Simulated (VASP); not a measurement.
# Si (Fd-3m) in VASP: vibrations by perturbation theory with PBE

Aim: the vibrations by perturbation theory of Si with PBE.

All numbers are computed with VASP 6.6.1; they aren't measurements. Logs are shortened: lines on timing, memory, paths and dates and some standing lists are left out, and cuts for length are marked.

## 1. The cell of the first run

Symmetry: Fd-3m, No. 227, cubic system. The conventional cell has a = 5.470 Å, b = 5.470 Å, c = 5.470 Å, α = 90.00°, β = 90.00°, γ = 90.00°. Within 3.1 Å of Si (site symmetry -43m) lie 4 Si at 2.37 Å.

## 2. Vibrations by perturbation theory, PBE

The input, INCAR:

```
ALGO = Normal ; EDIFF = 1E-8
ENCUT = 500 ; GGA = PE
GGA_COMPAT = False ; IBRION = 8
ISIF = 2 ; ISMEAR = 0
LASPH = True ; LCHARG = True
LEPSILON = True ; LREAL = False
LWAVE = False ; NELM = 120
NSW = 1 ; PREC = Accurate
SIGMA = 0.01
```

The input, KPOINTS:

```
k-points
0
Gamma
  8 8 8
```

The input, POSCAR:

```
Si
1.0
    0.0000000000      2.7351533510      2.7351533510
    2.7351533510      0.0000000000      2.7351533510
    2.7351533510      2.7351533510      0.0000000000
Si
2
Direct
    0.5000000000      0.5000000000      0.5000000000
    0.7500000000      0.7500000000      0.7500000000
```

Potentials or basis: VASP PAW PBE potentials, release 64 (Si).

Run with:

```
$ cat potpaw_PBE.64/Si/POTCAR > POTCAR
$ mpirun -np 1 vasp_std > vasp.out
```

OUTCAR:

```text
EDIFF = 1E-8
   ENCUT = 500
   GGA = PE
   IBRION = 8
   ISIF = 2
   ISMEAR = 0
   LASPH = True
   LEPSILON = True
   LREAL = False
   NELM = 120
   NSW = 1
   PREC = Accurate

 ion  position               nearest neighbor table
   1  0.500  0.500  0.500-   2 2.37   2 2.37   2 2.37   2 2.37
   2  0.750  0.750  0.750-   1 2.37   1 2.37   1 2.37   1 2.37

  LATTYP: Found a face centered cubic cell.
 ALAT       =     5.4703067020

  Lattice vectors:

 A1 = (   0.0000000000,   2.7351533510,   2.7351533510)
 A2 = (   2.7351533510,   0.0000000000,   2.7351533510)
 A3 = (   2.7351533510,   2.7351533510,   0.0000000000)

Analysis of symmetry for initial positions (statically):
=====================================================================
 Subroutine PRICEL returns:
 Original cell was already a primitive cell.

 Routine SETGRP: Setting up the symmetry group for a
 face centered cubic supercell.

 Subroutine GETGRP returns: Found 48 space group operations
 (whereof 24 operations were pure point group operations)
 out of a pool of 48 trial point group operations.

The static configuration has the point symmetry T_d .
 The point group associated with its full space group is O_h .

Analysis of symmetry for dynamics (positions and initial velocities):
=====================================================================
 Subroutine PRICEL returns:
 Original cell was already a primitive cell.

 Routine SETGRP: Setting up the symmetry group for a
 face centered cubic supercell.

 Subroutine GETGRP returns: Found 48 space group operations
 (whereof 24 operations were pure point group operations)
 out of a pool of 48 trial point group operations.

The dynamic configuration has the point symmetry T_d .
 The point group associated with its full space group is O_h .

 Subroutine INISYM returns: Found 48 space group operations
 (whereof 24 operations are pure point group operations),
 and found     1 'primitive' translations

----------------------------------------------------------------------------------------

                                     Primitive cell

  volume of cell :      40.9237

  direct lattice vectors                    reciprocal lattice vectors
     0.000000000  2.735153351  2.735153351    -0.182805107  0.182805107  0.182805107
     2.735153351  0.000000000  2.735153351     0.182805107 -0.182805107  0.182805107
     2.735153351  2.735153351  0.000000000     0.182805107  0.182805107 -0.182805107

  length of vectors
     3.868090964  3.868090964  3.868090964     0.316627733  0.316627733  0.316627733

  position of ions in fractional coordinates (direct lattice)
     0.500000000  0.500000000  0.500000000
     0.750000000  0.750000000  0.750000000

  ion indices of the primitive-cell ions
   primitive index   ion index
                 1           1
                 2           2

----------------------------------------------------------------------------------------

 KPOINTS: k-points

Automatic generation of k-mesh.
 Grid dimensions read from file:
[... 410 lines left out ...]
 HEAD OF MICROSCOPIC STATIC DIELECTRIC TENSOR (INDEPENDENT PARTICLE, excluding Hartree and local field effects)
 ------------------------------------------------------
          14.767916     0.000000     0.000000
          -0.000000    14.767916     0.000000
          -0.000000    -0.000000    14.767916
 ------------------------------------------------------

 Free energy of the ion-electron system (eV)
  ---------------------------------------------------
  ---------------------------------------------------
  free energy    TOTEN  =        -1.59605526 eV

  energy without entropy =       -1.59605526

------------------------ aborting loop because EDIFF is reached ----------------------------------------

--------------------------------------- Ionic step        2  -------------------------------------------

------------------------ aborting loop because EDIFF is reached ----------------------------------------

--------------------------------------- Ionic step        3  -------------------------------------------

------------------------ aborting loop because EDIFF is reached ----------------------------------------

 PIEZOELECTRIC TENSOR FIELD DIRECTION 3  (e Angst)
 -----------------------------------------------------------------------------
     0.00250  0.00000  0.00000           (  0.00001  0.00000  0.00000)
     0.00000  0.00250  0.00000           (  0.00000  0.00001  0.00000)
     0.00000  0.00000 -0.00862           (  0.00000  0.00000 -0.00000)

 PIEZOELECTRIC TENSOR FIELD DIRECTION 3  (C/m^2)
 -----------------------------------------------------------------------------
     0.00098  0.00000  0.00000
     0.00000  0.00098  0.00000
     0.00000  0.00000 -0.00338

--------------------------------------- Ionic step        4  -------------------------------------------

 Free energy of the ion-electron system (eV)
  ---------------------------------------------------
  ---------------------------------------------------
  free energy    TOTEN  =        -0.01735097 eV

  energy without entropy =       -0.01735097

------------------------ aborting loop because EDIFF is reached ----------------------------------------

 INTERNAL STRAIN TENSOR  FOR ION    1  DIRECTION 1   (eV/Angst):
 -----------------------------------------------------------------------------
    -0.01129  0.00000  0.00000
     0.00000  0.00671  8.65917
     0.00000  8.65917  0.00671

 MACROSCOPIC STATIC DIELECTRIC TENSOR (including local field effects in DFT)
 ------------------------------------------------------
          14.148767     0.000000     0.000000
           0.000000    14.148767     0.000000
          -0.000000     0.000000    14.148767
 ------------------------------------------------------

 PIEZOELECTRIC TENSOR (including local field effects)  for field in x, y, z        (e  Angst)
          XX          YY          ZZ          XY          YZ          ZX
  --------------------------------------------------------------------------------
  x    -0.00000     0.00000     0.00000    -0.00000    -0.00000     0.00000
  y     0.00000    -0.00000     0.00000     0.00000    -0.00000    -0.00000
  z     0.00000     0.00000    -0.00000    -0.00000    -0.00000     0.00000

 PIEZOELECTRIC TENSOR (including local field effects)  for field in x, y, z        (C/m^2)
          XX          YY          ZZ          XY          YZ          ZX
  --------------------------------------------------------------------------------
  x    -0.00000     0.00000     0.00000    -0.00000    -0.00000     0.00000
  y     0.00000    -0.00000     0.00000     0.00000    -0.00000    -0.00000
  z     0.00000     0.00000    -0.00000    -0.00000    -0.00000     0.00000

 BORN EFFECTIVE CHARGES (including local field effects) (in |e|, cummulative output)
 ---------------------------------------------------------------------------------
 ion    1
    1    -0.00000     0.00000    -0.00000
    2    -0.00000     0.00000    -0.00000
    3    -0.00000    -0.00000    -0.00000
 ion    2
    1     0.00000     0.00000     0.00000
    2     0.00000    -0.00000     0.00000
    3     0.00000     0.00000     0.00000

 INTERNAL STRAIN TENSOR FOR ION    2 for displacements in x,y,z  (eV/Angst):
          X           Y           Z          XY          YZ          ZX
  --------------------------------------------------------------------------------
  x    -0.00000     0.00000     0.00000     0.00000    -8.65917     0.00000
  y     0.00000     0.00000     0.00000     0.00000     0.00000    -8.65917
  z     0.00000     0.00000    -0.00000    -8.65917     0.00000     0.00000

 SECOND DERIVATIVES (NOT SYMMETRIZED)
 ------------------------------------
               1X          1Y          1Z          2X          2Y          2Z
  1X   -13.042300    0.000000    0.000000   13.042300    0.000000    0.000000
  1Y     0.000000  -13.042300    0.000000    0.000000   13.042300    0.000000
  1Z     0.000000    0.000000  -13.042300    0.000000    0.000000   13.042300
  2X    13.042300    0.000000    0.000000  -13.042300    0.000000    0.000000
  2Y     0.000000   13.042300    0.000000    0.000000  -13.042300    0.000000
  2Z     0.000000    0.000000   13.042300    0.000000    0.000000  -13.042300

 Eigenvectors and eigenvalues of the dynamical matrix
 ----------------------------------------------------

   1 f  =   15.066265 THz    94.664136 2PiTHz  502.556511 cm-1    62.309038 meV
             X         Y         Z           dx          dy          dz
      2.735153  2.735153  2.735153     0.000000   -0.707107    0.000000
      4.102730  4.102730  4.102730     0.000000    0.707107    0.000000
[... 21 lines left out ...]
   6 f  =    0.000000 THz     0.000000 2PiTHz    0.000000 cm-1     0.000000 meV
             X         Y         Z           dx          dy          dz
      2.735153  2.735153  2.735153     0.000000    0.000000    0.707107
      4.102730  4.102730  4.102730     0.000000    0.000000    0.707107

--------------------------------------------------------------------------------------------------------

 MACROSCOPIC STATIC DIELECTRIC TENSOR IONIC CONTRIBUTION
 ------------------------------------------------------
           0.000000     0.000000     0.000000
           0.000000     0.000000     0.000000
           0.000000     0.000000     0.000000
 ------------------------------------------------------

 ELASTIC MODULI CONTR FROM IONIC RELAXATION (kBar)
 Direction    XX          YY          ZZ          XY          YZ          ZX
 --------------------------------------------------------------------------------
 XX          -0.0000     -0.0000      0.0000      0.0000     -0.0000      0.0000
 YY          -0.0000     -0.0000     -0.0000      0.0000      0.0000      0.0000
 ZZ           0.0000     -0.0000     -0.0000     -0.0000      0.0000      0.0000
 XY           0.0000      0.0000     -0.0000   -225.0784      0.0000      0.0000
 YZ          -0.0000      0.0000      0.0000      0.0000   -225.0784      0.0000
 ZX           0.0000      0.0000      0.0000      0.0000      0.0000   -225.0784
 --------------------------------------------------------------------------------

 PIEZOELECTRIC TENSOR IONIC CONTR  for field in x, y, z        (C/m^2)
          XX          YY          ZZ          XY          YZ          ZX
  --------------------------------------------------------------------------------
  x    -0.00000     0.00000     0.00000    -0.00000    -0.00000     0.00000
  y    -0.00000    -0.00000    -0.00000    -0.00000    -0.00000     0.00000
  z     0.00000     0.00000    -0.00000    -0.00000    -0.00000    -0.00000
```

Run time: 1.9 min. Hardware: 1 thread of Intel Xeon 8481C, shared host; peak memory 0.23 GiB.

Results:

* Electronic dielectric tensor (diagonal): 14.15
* Born charges (mean of the diagonal): Si +0.00 e
* Highest phonon frequency at Γ: 503 cm⁻¹

Phonon frequencies in cm⁻¹ (negative: imaginary):
| q point | frequencies |
| --- | --- |
| (0.000, 0.000, 0.000) | 0 0 0 503 503 503 |

Electronic dielectric tensor:
```
14.15  0.00  0.00
 0.00 14.15  0.00
 0.00  0.00 14.15
```

Born effective charge tensors (e):
atom 1, Si
```
0.00 0.00 0.00
0.00 0.00 0.00
0.00 0.00 0.00
```
atom 2, Si
```
0.00 0.00 0.00
0.00 0.00 0.00
0.00 0.00 0.00
```
